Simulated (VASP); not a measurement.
# MgO2 (I4/mcm) in VASP: notebook

Runs on MgO2. Level: PBEsol. Tasks: single point.

All numbers are computed with VASP 6.6.1; they aren't measurements. Logs are shortened: lines on timing, memory, paths and dates and some standing lists are left out, and cuts for length are marked.

### Step 1. The cell of the first run

The structure is tetragonal, space group I4/mcm (No. 140). The conventional cell has a = 3.918 Å, b = 3.918 Å, c = 4.591 Å, α = 90.00°, β = 90.00°, γ = 90.00°. Within 2.6 Å of Mg (site symmetry 422) lie 8 O at 1.93 Å and 2 Mg at 2.30 Å. Within 1.8 Å of O (site symmetry m2m) lie 1 O at 1.37 Å.

### Step 2. Single point, PBEsol

INCAR

```
PREC = Accurate
ENCUT = 840
EDIFF = 1E-6
ISMEAR = 0
SIGMA = 0.02
LREAL = F
LASPH = T
NELM = 120
ALGO = Normal
ISIF = 2
LWAVE = F
LCHARG = T
GGA = PS
LELF = T
LVHAR = T
NBANDS = 31
GGA_COMPAT = F
```

KPOINTS

```
regular mesh
0
Gamma
  8 8 8
```

POSCAR

```
MgO2
1.0
   -1.9589602312      1.9589602312      2.2954480728
    1.9589602312     -1.9589602312      2.2954480728
    1.9589602312      1.9589602312     -2.2954480728
Mg O
2 4
Direct
    0.2500000000      0.2500000000      0.0000000000
    0.7500000000      0.7500000000      0.0000000000
    0.1240723496      0.6240723496      0.7481446992
    0.6240723496      0.8759276504      0.5000000000
    0.8759276504      0.3759276504      0.2518553008
    0.3759276504      0.1240723496      0.5000000000
```

Potentials or basis: VASP PAW PBE potentials, release 64 (Mg_sv, O).

Started as:

```
cat potpaw_PBE.64/Mg_sv/POTCAR potpaw_PBE.64/O/POTCAR > POTCAR
mpirun -np 1 vasp_std > vasp.out
```

OUTCAR:

```text
PREC = Accurate
   ENCUT = 840
   EDIFF = 1E-6
   ISMEAR = 0
   LREAL = F
   LASPH = T
   NELM = 120
   ISIF = 2
   GGA = PS

 ion  position               nearest neighbor table
   1  0.250  0.250  0.000-   5 1.93   4 1.93   3 1.93   5 1.93   6 1.93   6 1.93   3 1.93   4 1.93

   2  0.750  0.750  0.000-   6 1.93   5 1.93   3 1.93   4 1.93   5 1.93   4 1.93   6 1.93   3 1.93

   3  0.124  0.624  0.748-   5 1.37   1 1.93   1 1.93   2 1.93   2 1.93
   4  0.624  0.876  0.500-   6 1.37   2 1.93   1 1.93   2 1.93   1 1.93
   5  0.876  0.376  0.252-   3 1.37   2 1.93   1 1.93   2 1.93   1 1.93
   6  0.376  0.124  0.500-   4 1.37   1 1.93   2 1.93   1 1.93   2 1.93

  LATTYP: Found a body centered tetragonal cell.
 ALAT       =     3.9179204624
 C/A-ratio  =     1.1717685925

  Lattice vectors:

 A1 = (  -1.9589602312,   1.9589602312,   2.2954480728)
 A2 = (   1.9589602312,  -1.9589602312,   2.2954480728)
 A3 = (   1.9589602312,   1.9589602312,  -2.2954480728)

Analysis of symmetry for initial positions (statically):
=====================================================================
 Subroutine PRICEL returns:
 Original cell was already a primitive cell.

 Routine SETGRP: Setting up the symmetry group for a
 body centered tetragonal supercell.

 Subroutine GETGRP returns: Found 16 space group operations
 (whereof  8 operations were pure point group operations)
 out of a pool of 16 trial point group operations.

The static configuration has the point symmetry C_4h.
 The point group associated with its full space group is D_4h.

Analysis of symmetry for dynamics (positions and initial velocities):
=====================================================================
 Subroutine PRICEL returns:
 Original cell was already a primitive cell.

 Routine SETGRP: Setting up the symmetry group for a
 body centered tetragonal supercell.

 Subroutine GETGRP returns: Found 16 space group operations
 (whereof  8 operations were pure point group operations)
 out of a pool of 16 trial point group operations.

The dynamic configuration has the point symmetry C_4h.
 The point group associated with its full space group is D_4h.

 Subroutine INISYM returns: Found 16 space group operations
 (whereof  8 operations are pure point group operations),
 and found     1 'primitive' translations

----------------------------------------------------------------------------------------

                                     Primitive cell

  volume of cell :      35.2354

  direct lattice vectors                    reciprocal lattice vectors
    -1.958960231  1.958960231  2.295448073     0.000000000  0.255237443  0.217822396
     1.958960231 -1.958960231  2.295448073     0.255237443  0.000000000  0.217822396
     1.958960231  1.958960231 -2.295448073     0.255237443  0.255237443  0.000000000

  length of vectors
     3.597795468  3.597795468  3.597795468     0.335548430  0.335548430  0.360960253

  position of ions in fractional coordinates (direct lattice)
     0.250000000  0.250000000  0.000000000
     0.750000000  0.750000000  0.000000000
     0.124072350  0.624072350  0.748144699
     0.624072350  0.875927650  0.500000000
     0.875927650  0.375927650  0.251855301
     0.375927650  0.124072350  0.500000000

  ion indices of the primitive-cell ions
   primitive index   ion index
                 1           1
                 2           2
                 3           3
                 4           4
                 5           5
                 6           6

----------------------------------------------------------------------------------------

 KPOINTS: regular mesh

Automatic generation of k-mesh.
 Grid dimensions read from file:
 generate k-points for:    8    8    8

 Generating k-lattice:

  Cartesian coordinates                     Fractional coordinates (reciprocal lattice)
     0.000000000  0.031904680  0.027227800     0.125000000 -0.000000000  0.000000000
     0.031904680  0.000000000  0.027227800    -0.000000000  0.125000000  0.000000000
     0.031904680  0.031904680  0.000000000     0.000000000  0.000000000  0.125000000

  Length of vectors
     0.041943554  0.041943554  0.045120032

  Shift w.r.t. Gamma in fractional coordinates (k-lattice)
     0.000000000  0.000000000  0.000000000

 Subroutine IBZKPT returns following result:
 ===========================================

 Found     59 irreducible k-points:

 Following reciprocal coordinates:
            Coordinates               Weight
  0.000000  0.000000  0.000000      1.000000
  0.125000  0.000000 -0.000000      8.000000
  0.250000  0.000000 -0.000000      8.000000
  0.375000  0.000000 -0.000000      8.000000
  0.500000  0.000000 -0.000000      4.000000
  0.125000  0.125000 -0.000000      8.000000
[... 16 lines left out ...]
  0.250000  0.125000  0.125000     16.000000
  0.375000  0.125000  0.125000      8.000000
 [... further k-points ...]
   k-points           NKPTS =     59   k-points in BZ     NKDIM =     59   number of bands    NBANDS=     31
   number of dos      NEDOS =    301   number of ions     NIONS =      6
   total plane-waves  NPLWV =  46656
   dimension x,y,z NGX =    36 NGY =   36 NGZ =   36
   dimension x,y,z NGXF=    72 NGYF=   72 NGZF=   72
   ions per type =               2   4
   NGX,Y,Z   is equivalent  to a cutoff of  16.63, 16.63, 16.63 a.u.
   NGXF,Y,Z  is equivalent  to a cutoff of  33.27, 33.27, 33.27 a.u.
 SYSTEM =  unknown system
   PREC   = accura    normal or accurate (medium, high low for compatibility)
   ISTART =      0    job   : 0-new  1-cont  2-samecut
   ICHARG =      2    charge: 1-file 2-atom 10-const
   ISPIN  =      1    spin polarized calculation?
   LNONCOLLINEAR =      F non collinear calculations
   LSORBIT =      F    spin-orbit coupling
   LASPH  =      T    aspherical Exc in radial PAW
   ENCUT  =  840.0 eV  61.74 Ry    7.86 a.u.   8.50  8.50  8.50*2*pi/ulx,y,z
   NELM   =    120;   NELMIN=  2; NELMDL= -5     # of ELM steps
   EDIFF  = 0.1E-05   stopping-criterion for ELM
   LREAL  =      F    real-space projection
[... 7 lines left out ...]
   TEBEG  =    0.0;   TEEND  =   0.0 temperature during run
   PSTRESS=    0.0 pullay stress
   NELECT =      44.0000    total number of electrons
   NUPDOWN=      -1.0000    fix difference up-down
   EMIN   =  10.00;   EMAX   =-10.00  energy-range for DOS
   EFERMI =   0.00;   METHOD = LEGACY
   ISMEAR =     0;   SIGMA  =   0.02  broadening in eV -4-tet -1-fermi 0-gaus
   EFERMI_NEDOS =   21; number of points for ismear=-14 and -15
   IALGO  =     38    algorithm
   IMIX   =      4    mixing-type and parameters
     AMIX     =   0.40;   BMIX     =  1.00
     AMIX_MAG =   1.60;   BMIX_MAG =  1.00
  volume/ion in A,a.u.               =       5.87        39.63
  Fermi-wavevector in a.u.,A,eV,Ry     =   1.762921  3.331437 42.285411  3.107890
  Thomas-Fermi vector in A             =   2.831198
   LORBIT       =      0    0 simple, 1 ext, 2 COOP (PROOUT), +10 PAW based schemes
   GGA     = PS    functional components
   LHFCALC =     F    Hartree Fock is set to
   AEXX    =    0.0000 exact exchange contribution
   IVDW    =     0    specifies the selected vdW correction
   LEPSILON=     F    determine dielectric tensor
   LRPA    =     F    only Hartree local field effects (RPA)
 non-spin polarized calculation
 Gauss-broadening in eV      SIGMA  =   0.02
  energy-cutoff  :      840.00
  volume of cell :       35.24
 maximum number of plane-waves:      1971
 NGX is ok and might be reduce to    36

 number of electron      43.9999988 magnetization

 Free energy of the ion-electron system (eV)
  ---------------------------------------------------
  ext. energy  EPLUGINS =         0.00000000
  ---------------------------------------------------
  free energy    TOTEN  =       -28.79329230 eV

  energy without entropy =      -28.79329230  energy(sigma->0) =      -28.79329230

 E-fermi :   9.5986     XC(G=0): -14.0884

 val. band max:        9.2951091777   @ k =   0.5000   0.5000   0.5000
 cond. band min:      13.3415834074   @ k =  -0.2500   0.2500   0.0000
 fundamental gap:      4.0464742298
 Fermi energy:         9.5985695100

 k-point     1 :       0.0000    0.0000    0.0000
  band No.  band energies     occupation
      1     -64.4862      2.00000
      2     -64.3926      2.00000
      3     -31.7662      2.00000
      4     -31.4017      2.00000
      5     -31.4017      2.00000
      6     -31.3880      2.00000
[... 23 lines left out ...]
     30      24.6186      0.00000
     31      26.5947      0.00000

 k-point     2 :       0.1250    0.0000   -0.0000
  band No.  band energies     occupation
      1     -64.4824      2.00000
      2     -64.3961      2.00000
      3     -31.7499      2.00000
      4     -31.4031      2.00000
      5     -31.4025      2.00000
      6     -31.3915      2.00000
[... 23 lines left out ...]
     30      24.6484      0.00000
     31      26.3584      0.00000

 k-point     3 :       0.2500    0.0000   -0.0000
  band No.  band energies     occupation
      1     -64.4720      2.00000
      2     -64.4060      2.00000
      3     -31.7031      2.00000
      4     -31.4063      2.00000
      5     -31.4040      2.00000
      6     -31.4016      2.00000
[... 23 lines left out ...]
     30      25.0491      0.00000
     31      26.3779      0.00000

 k-point     4 :       0.3750    0.0000   -0.0000
  band No.  band energies     occupation
      1     -64.4565      2.00000
      2     -64.4208      2.00000
      3     -31.6311      2.00000
      4     -31.4515      2.00000
      5     -31.4094      2.00000
      6     -31.4053      2.00000
[... 635 lines left out ...]
     30      24.9492      0.00000
     31      27.1069      0.00000

 k-point    23 :       0.2500    0.1250    0.1250
  band No.  band energies     occupation
      1     -64.4554      2.00000
      2     -64.4218      2.00000
      3     -31.6332      2.00000
      4     -31.4676      2.00000
      5     -31.4469      2.00000
      6     -31.4389      2.00000
[... 23 lines left out ...]
     30      24.3688      0.00000
     31      27.2529      0.00000

 k-point    24 :       0.3750    0.1250    0.1250
  band No.  band energies     occupation
      1     -64.4385      2.00000
      2     -64.4385      2.00000
      3     -31.5414      2.00000
      4     -31.5414      2.00000
      5     -31.4590      2.00000
      6     -31.4590      2.00000
[... 23 lines left out ...]
     30      23.3028      0.00000
     31      27.9368      0.00000

 [... further k-points ...]

------------------------ aborting loop because EDIFF is reached ----------------------------------------

  FORCE on cell =-STRESS in cart. coord.  units (eV):
  Direction    XX          YY          ZZ          XY          YZ          ZX
  --------------------------------------------------------------------------------------
  -------------------------------------------------------------------------------------
  Total       29.1663297     29.1663297     28.8346117      0.0000000      0.0000000      0.0000000
  in kB     1326.2141581   1326.2141581   1311.1307016      0.0000000      0.0000000      0.0000000
  external PRESSURE =    1321.1863393 kB  Pullay stress =       0.0000000 kB

 VOLUME and BASIS-vectors are now :
 -----------------------------------------------------------------------------
  energy-cutoff  :      840.00
  volume of cell :       35.24
      direct lattice vectors                 reciprocal lattice vectors
    -1.958960231  1.958960231  2.295448073     0.000000000  0.255237443  0.217822396
     1.958960231 -1.958960231  2.295448073     0.255237443  0.000000000  0.217822396
     1.958960231  1.958960231 -2.295448073     0.255237443  0.255237443  0.000000000

 POSITION                                       TOTAL-FORCE (eV/Angst)
 -----------------------------------------------------------------------------------
      0.00000      0.00000      1.14772        -0.000000     -0.000000     -0.000000
      0.00000      0.00000      3.44317        -0.000000     -0.000000     -0.000000
      2.44507      0.48611      0.00000         0.153751      0.153751      0.000000
      1.47285      0.48611      2.29545        -0.153751      0.153751     -0.000000
     -0.48611      1.47285      2.29545        -0.153751     -0.153751     -0.000000
      0.48611      1.47285      0.00000         0.153751     -0.153751     -0.000000
 -----------------------------------------------------------------------------------
    total drift:                                0.000000     -0.000000      0.000000

  FREE ENERGIE OF THE ION-ELECTRON SYSTEM (eV)
  ---------------------------------------------------
  free  energy   TOTEN  =       -28.7932923020 eV

  energy  without entropy=      -28.7932923020  energy(sigma->0) =      -28.79329230
```

Wall time 56 s (1 thread of Intel Xeon 6975P-C (Granite Rapids), shared host); peak memory 0.25 GiB.

Results:

* Free energy: -28.7933 eV
* Pressure: 132.1 GPa
* Largest force: 0.217 eV/Å
* Band gap on the k mesh: 4.05 eV (least direct gap 5.11 eV)

Forces in eV/Å, atoms in the order of the input:
```
Mg   0.000  0.000  0.000
Mg   0.000  0.000  0.000
O    0.154  0.154  0.000
O   -0.154  0.154  0.000
O   -0.154 -0.154  0.000
O    0.154 -0.154  0.000
```

Levels at points of the mesh, in eV from the valence-band top:
| k point | band 18 | band 19 | band 20 | band 21 | band 22 | band 23 | band 24 | band 25 | band 26 | band 27 |
| --- | --- | --- | --- | --- | --- | --- | --- | --- | --- | --- |
| (0.00, 0.00, 0.00) | -5.84 | -4.99 | -4.23 | -4.23 | -0.62 | 5.59 | 5.59 | 8.81 | 11.80 | 13.88 |
| (0.50, 0.00, 0.00) | -5.42 | -3.10 | -3.10 | -2.57 | -2.57 | 4.14 | 4.14 | 11.44 | 11.44 | 13.85 |
| (0.50, 0.50, 0.00) | -5.00 | -4.66 | -3.10 | -2.84 | -1.74 | 4.79 | 5.24 | 10.82 | 11.13 | 12.94 |
| (0.50, 0.50, 0.50) | -7.42 | -4.42 | -1.78 | -1.78 | 0.00 | 5.35 | 5.35 | 12.25 | 12.89 | 13.68 |

Caveat: the cell stands under pressure; the PAW data sets were made with another functional, which shifts forces and pressure a little. A k mesh can miss the band edges.

[end of part 1 of 2]
